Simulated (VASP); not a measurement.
# BeAlPSe (Pmn2_1) in VASP: single point with PBE

Aim: the single point of BeAlPSe with PBE.

Program: VASP 6.6.1. These are calculated values, not measurements. Logs are shortened: lines on timing, memory, paths and dates and some standing lists are left out, and cuts for length are marked.

### Step 1. The cell of the first run

It takes space group Pmn2_1 (No. 31, orthorhombic). The conventional cell has a = 3.894 Å, b = 7.489 Å, c = 5.507 Å, α = 90.00°, β = 90.00°, γ = 90.00°. Al (site symmetry m) has 3 P at 2.38 to 2.39 Å and 1 Se at 2.51 Å within 3.1 Å. P (site symmetry m) has 1 Be at 2.16 Å and 3 Al at 2.38 to 2.39 Å within 2.9 Å. Be (site symmetry m) has 1 P at 2.16 Å and 3 Se at 2.29 to 2.37 Å within 2.9 Å. Se (site symmetry m) has 3 Be at 2.29 to 2.37 Å and 1 Al at 2.51 Å within 3.0 Å.

### Step 2. Single point, PBE

File INCAR:

```
SYSTEM = BeAlPSe
ALGO = Normal ; EDIFF = 1E-6
ENCUT = 520 ; GGA = PE
GGA_COMPAT = .False. ; ISIF = 2
ISMEAR = 0 ; LASPH = .True.
LCHARG = .False. ; LREAL = .False.
LWAVE = .False. ; NBANDS = 26
NELM = 120 ; PREC = Accurate
SIGMA = 0.03
```

File KPOINTS:

```
k-points
0
Gamma
  6 6 4
  0 0 0
```

File POSCAR:

```
BeAlPSe
1.0
    3.8940047568      0.0000000000      0.0000000000
    0.0000000000      5.5069543292      0.0000000000
    0.0000000000      0.0000000000      7.4887756451
Al P Be Se
2 2 2 2
Direct
    0.0000000000      0.0125761808      0.0093151385
    0.5000000000      0.5125761808      0.2506692929
    0.5000000000      0.2628052344     -0.0086288570
    0.0000000000      0.7628052344      0.2686132884
    0.0000000000      0.9905801406      0.5039975158
    0.5000000000      0.4905801406      0.7559869156
    0.5000000000      0.2340384442      0.5154996823
    0.0000000000      0.7340384442      0.7444847492
```

Potentials or basis: VASP PAW PBE potentials, release 64 (Al, P, Be, Se).

The run is started by

```console
> cat potpaw_PBE.64/Al/POTCAR potpaw_PBE.64/P/POTCAR potpaw_PBE.64/Be/POTCAR potpaw_PBE.64/Se/POTCAR > POTCAR
> mpirun -np 1 vasp_std > vasp.out
```

OUTCAR:

```text
SYSTEM = BeAlPSe
   EDIFF = 1E-6
   ENCUT = 520
   GGA = PE
   ISIF = 2
   ISMEAR = 0
   LASPH = .True.
   LREAL = .False.
   NELM = 120
   PREC = Accurate

 ion  position               nearest neighbor table
   1  0.000  0.013  0.009-   4 2.38   3 2.39   3 2.39   8 2.51
   2  0.500  0.513  0.251-   3 2.38   4 2.39   4 2.39   7 2.51
   3  0.500  0.263  0.991-   6 2.16   2 2.38   1 2.39   1 2.39
   4  0.000  0.763  0.269-   5 2.16   1 2.38   2 2.39   2 2.39
   5  0.000  0.991  0.504-   4 2.16   8 2.29   7 2.37   7 2.37
   6  0.500  0.491  0.756-   3 2.16   7 2.29   8 2.37   8 2.37
   7  0.500  0.234  0.515-   6 2.29   5 2.37   5 2.37   2 2.51
   8  0.000  0.734  0.744-   5 2.29   6 2.37   6 2.37   1 2.51

  LATTYP: Found a simple orthorhombic cell.
 ALAT       =     3.8940047568
 B/A-ratio  =     1.4142135599
 C/A-ratio  =     1.9231552381

  Lattice vectors:

 A1 = (   3.8940047568,   0.0000000000,   0.0000000000)
 A2 = (   0.0000000000,   5.5069543292,   0.0000000000)
 A3 = (   0.0000000000,   0.0000000000,   7.4887756451)

Analysis of symmetry for initial positions (statically):
=====================================================================
 Subroutine PRICEL returns:
 Original cell was already a primitive cell.

 Routine SETGRP: Setting up the symmetry group for a
 simple orthorhombic supercell.

 Subroutine GETGRP returns: Found  4 space group operations
 (whereof  2 operations were pure point group operations)
 out of a pool of  8 trial point group operations.

The static configuration has the point symmetry C_1h.
 The point group associated with its full space group is C_2v.

Analysis of symmetry for dynamics (positions and initial velocities):
=====================================================================
 Subroutine PRICEL returns:
 Original cell was already a primitive cell.

 Routine SETGRP: Setting up the symmetry group for a
 simple orthorhombic supercell.

 Subroutine GETGRP returns: Found  4 space group operations
 (whereof  2 operations were pure point group operations)
 out of a pool of  8 trial point group operations.

The dynamic configuration has the point symmetry C_1h.
 The point group associated with its full space group is C_2v.

 Subroutine INISYM returns: Found  4 space group operations
 (whereof  2 operations are pure point group operations),
 and found     1 'primitive' translations

----------------------------------------------------------------------------------------

                                     Primitive cell

  volume of cell :     160.5901

  direct lattice vectors                    reciprocal lattice vectors
     3.894004757  0.000000000  0.000000000     0.256805028  0.000000000  0.000000000
     0.000000000  5.506954329  0.000000000     0.000000000  0.181588577  0.000000000
     0.000000000  0.000000000  7.488775645     0.000000000  0.000000000  0.133533177

  length of vectors
     3.894004757  5.506954329  7.488775645     0.256805028  0.181588577  0.133533177

  position of ions in fractional coordinates (direct lattice)
     0.000000000  0.012576181  0.009315138
     0.500000000  0.512576181  0.250669293
     0.500000000  0.262805234  0.991371143
     0.000000000  0.762805234  0.268613288
     0.000000000  0.990580141  0.503997516
     0.500000000  0.490580141  0.755986916
     0.500000000  0.234038444  0.515499682
     0.000000000  0.734038444  0.744484749

  ion indices of the primitive-cell ions
   primitive index   ion index
                 1           1
                 2           2
                 3           3
                 4           4
                 5           5
                 6           6
                 7           7
                 8           8

----------------------------------------------------------------------------------------

 KPOINTS: k-points

Automatic generation of k-mesh.
 Grid dimensions read from file:
 generate k-points for:    6    6    4

 Generating k-lattice:

  Cartesian coordinates                     Fractional coordinates (reciprocal lattice)
     0.042800838  0.000000000  0.000000000     0.166666667  0.000000000  0.000000000
     0.000000000  0.030264763  0.000000000     0.000000000  0.166666667  0.000000000
     0.000000000  0.000000000  0.033383294     0.000000000  0.000000000  0.250000000

  Length of vectors
     0.042800838  0.030264763  0.033383294

  Shift w.r.t. Gamma in fractional coordinates (k-lattice)
     0.000000000  0.000000000  0.000000000

 Subroutine IBZKPT returns following result:
 ===========================================

 Found     48 irreducible k-points:

 Following reciprocal coordinates:
            Coordinates               Weight
  0.000000  0.000000  0.000000      1.000000
  0.166667  0.000000  0.000000      2.000000
  0.333333  0.000000  0.000000      2.000000
  0.500000  0.000000  0.000000      1.000000
  0.000000  0.166667  0.000000      2.000000
  0.166667  0.166667  0.000000      4.000000
[... 16 lines left out ...]
  0.333333  0.166667  0.250000      8.000000
  0.500000  0.166667  0.250000      4.000000
 [... further k-points ...]
   k-points           NKPTS =     48   k-points in BZ     NKDIM =     48   number of bands    NBANDS=     26
   number of dos      NEDOS =    301   number of ions     NIONS =      8
   total plane-waves  NPLWV =  70560
   dimension x,y,z NGX =    30 NGY =   42 NGZ =   56
   dimension x,y,z NGXF=    60 NGYF=   84 NGZF=  112
   ions per type =               2   2   2   2
   NGX,Y,Z   is equivalent  to a cutoff of  12.81, 12.68, 12.43 a.u.
   NGXF,Y,Z  is equivalent  to a cutoff of  25.62, 25.36, 24.86 a.u.
 SYSTEM =  BeAlPSe
   PREC   = accura    normal or accurate (medium, high low for compatibility)
   ISTART =      0    job   : 0-new  1-cont  2-samecut
   ICHARG =      2    charge: 1-file 2-atom 10-const
   ISPIN  =      1    spin polarized calculation?
   LNONCOLLINEAR =      F non collinear calculations
   LSORBIT =      F    spin-orbit coupling
   LASPH  =      T    aspherical Exc in radial PAW
   ENCUT  =  520.0 eV  38.22 Ry    6.18 a.u.   7.24 10.24 13.92*2*pi/ulx,y,z
   NELM   =    120;   NELMIN=  2; NELMDL= -5     # of ELM steps
   EDIFF  = 0.1E-05   stopping-criterion for ELM
   LREAL  =      F    real-space projection
   EDIFFG = 0.1E-04   stopping-criterion for IOM
   NSW    =      0    number of steps for IOM
   IBRION =     -1    ionic relax: 0-MD 1-quasi-New 2-CG
   NFREE  =      0    steps in history (QN), initial steepest desc. (CG)
   ISIF   =      2    stress and relaxation
   ISYM   =      2    0-nonsym 1-usesym 2-fastsym
   POTIM  = 0.5000    time-step for ionic-motion
   TEBEG  =    0.0;   TEEND  =   0.0 temperature during run
   PSTRESS=    0.0 pullay stress
   NELECT =      32.0000    total number of electrons
   NUPDOWN=      -1.0000    fix difference up-down
   EMIN   =  10.00;   EMAX   =-10.00  energy-range for DOS
   EFERMI =   0.00;   METHOD = LEGACY
   ISMEAR =     0;   SIGMA  =   0.03  broadening in eV -4-tet -1-fermi 0-gaus
   EFERMI_NEDOS =   21; number of points for ismear=-14 and -15
   IALGO  =     38    algorithm
   IMIX   =      4    mixing-type and parameters
     AMIX     =   0.40;   BMIX     =  1.00
     AMIX_MAG =   1.60;   BMIX_MAG =  1.00
  volume/ion in A,a.u.               =      20.07       135.46
  Fermi-wavevector in a.u.,A,eV,Ry     =   0.956207  1.806969 12.440239  0.914332
  Thomas-Fermi vector in A             =   2.085114
   LORBIT       =      0    0 simple, 1 ext, 2 COOP (PROOUT), +10 PAW based schemes
   GGA     = PE    functional components
   LHFCALC =     F    Hartree Fock is set to
   AEXX    =    0.0000 exact exchange contribution
   IVDW    =     0    specifies the selected vdW correction
   LEPSILON=     F    determine dielectric tensor
   LRPA    =     F    only Hartree local field effects (RPA)
 non-spin polarized calculation
 Gauss-broadening in eV      SIGMA  =   0.03
  energy-cutoff  :      520.00
  volume of cell :      160.59
 maximum number of plane-waves:      4356
 NGX is ok and might be reduce to    30
   NGX = 15   NGY = 21   NGZ = 27

 number of electron      32.0000003 magnetization

 Free energy of the ion-electron system (eV)
  ---------------------------------------------------
  ext. energy  EPLUGINS =         0.00000000
  ---------------------------------------------------
  free energy    TOTEN  =       -38.12557292 eV

  energy without entropy =      -38.12557292  energy(sigma->0) =      -38.12557292

 E-fermi :   3.6797     XC(G=0):  -9.0296

 val. band max:        3.5383419068   @ k =   0.0000   0.0000   0.0000
 cond. band min:       5.4584961381   @ k =   0.5000   0.0000   0.0000
 fundamental gap:      1.9201542313
 Fermi energy:         3.6797268021

 k-point     1 :       0.0000    0.0000    0.0000
  band No.  band energies     occupation
      1      -9.6279      2.00000
      2      -8.7886      2.00000
      3      -6.7918      2.00000
      4      -5.8394      2.00000
      5      -1.6501      2.00000
      6      -0.8152      2.00000
[... 18 lines left out ...]
     25       9.6908      0.00000
     26       9.7312      0.00000

 k-point     2 :       0.1667    0.0000    0.0000
  band No.  band energies     occupation
      1      -9.5067      2.00000
      2      -8.7541      2.00000
      3      -6.6318      2.00000
      4      -5.7536      2.00000
      5      -1.5262      2.00000
      6      -0.8575      2.00000
[... 18 lines left out ...]
     25       8.7567      0.00000
     26       8.9604      0.00000

 k-point     3 :       0.3333    0.0000    0.0000
  band No.  band energies     occupation
      1      -9.1998      2.00000
      2      -8.7307      2.00000
      3      -6.2154      2.00000
      4      -5.6272      2.00000
      5      -1.4608      2.00000
      6      -1.1827      2.00000
[... 572 lines left out ...]
 k-point    23 :       0.3333    0.1667    0.2500
  band No.  band energies     occupation
      1      -9.1478      2.00000
      2      -8.7614      2.00000
      3      -6.2540      2.00000
      4      -5.6427      2.00000
      5      -1.4586      2.00000
      6      -1.1458      2.00000
[... 18 lines left out ...]
     25       9.6871      0.00000
     26       9.9076      0.00000

 k-point    24 :       0.5000    0.1667    0.2500
  band No.  band energies     occupation
      1      -8.8644      2.00000
      2      -8.8644      2.00000
      3      -5.7941      2.00000
      4      -5.7937      2.00000
      5      -1.3978      2.00000
      6      -1.3780      2.00000
[... 18 lines left out ...]
     25      10.1411      0.00000
     26      10.1748      0.00000

 [... further k-points ...]

------------------------ aborting loop because EDIFF is reached ----------------------------------------

  FORCE on cell =-STRESS in cart. coord.  units (eV):
  Direction    XX          YY          ZZ          XY          YZ          ZX
  --------------------------------------------------------------------------------------
  -------------------------------------------------------------------------------------
  Total       -4.4890862     -4.1453343     -0.5302313      0.0000000      0.0000000      0.0000000
  in kB      -44.7867712    -41.3572229     -5.2900185      0.0000000      0.0000000      0.0000000
  external PRESSURE =     -30.4780042 kB  Pullay stress =       0.0000000 kB

 VOLUME and BASIS-vectors are now :
 -----------------------------------------------------------------------------
  energy-cutoff  :      520.00
  volume of cell :      160.59
      direct lattice vectors                 reciprocal lattice vectors
     3.894004757  0.000000000  0.000000000     0.256805028  0.000000000  0.000000000
     0.000000000  5.506954329  0.000000000     0.000000000  0.181588577  0.000000000
     0.000000000  0.000000000  7.488775645     0.000000000  0.000000000  0.133533177

 POSITION                                       TOTAL-FORCE (eV/Angst)
 -----------------------------------------------------------------------------------
      0.00000      0.06926      0.06976         0.000000      0.005772      0.009370
      1.94700      2.82273      1.87721         0.000000      0.005772     -0.009370
      1.94700      1.44726      7.42416         0.000000     -0.007148      0.004903
      0.00000      4.20073      2.01158         0.000000     -0.007148     -0.004903
      0.00000      5.45508      3.77432         0.000000     -0.002315     -0.004529
      1.94700      2.70160      5.66142         0.000000     -0.002315      0.004529
      1.94700      1.28884      3.86046         0.000000      0.003692     -0.006639
      0.00000      4.04232      5.57528         0.000000      0.003692      0.006639
 -----------------------------------------------------------------------------------
    total drift:                                0.000000      0.000136     -0.000004

  FREE ENERGIE OF THE ION-ELECTRON SYSTEM (eV)
  ---------------------------------------------------
  free  energy   TOTEN  =       -38.1255729168 eV

  energy  without entropy=      -38.1255729168  energy(sigma->0) =      -38.12557292
```

Wall time 3.9 min (1 thread of Intel Xeon 8481C, shared host); peak memory 0.37 GiB.

Results:

| Property | Result |
| --- | --- |
| Free energy | -38.1256 eV |
| Pressure | -3.0 GPa |
| Largest force | 0.011 eV/Å |
| Band gap on the k mesh | 1.92 eV (least direct gap 1.98 eV) |

Forces on the atoms (eV/Å):
```
Al   0.000  0.006  0.009
Al   0.000  0.006 -0.009
P    0.000 -0.007  0.005
P    0.000 -0.007 -0.005
Be   0.000 -0.002 -0.005
Be   0.000 -0.002  0.005
Se   0.000  0.004 -0.007
Se   0.000  0.004  0.007
```

Stress tensor (GPa, compression positive):
```
-4.48  0.00  0.00
 0.00 -4.14  0.00
 0.00  0.00 -0.53
```

Caveat: the cell stands under tension. A k mesh can miss the band edges.
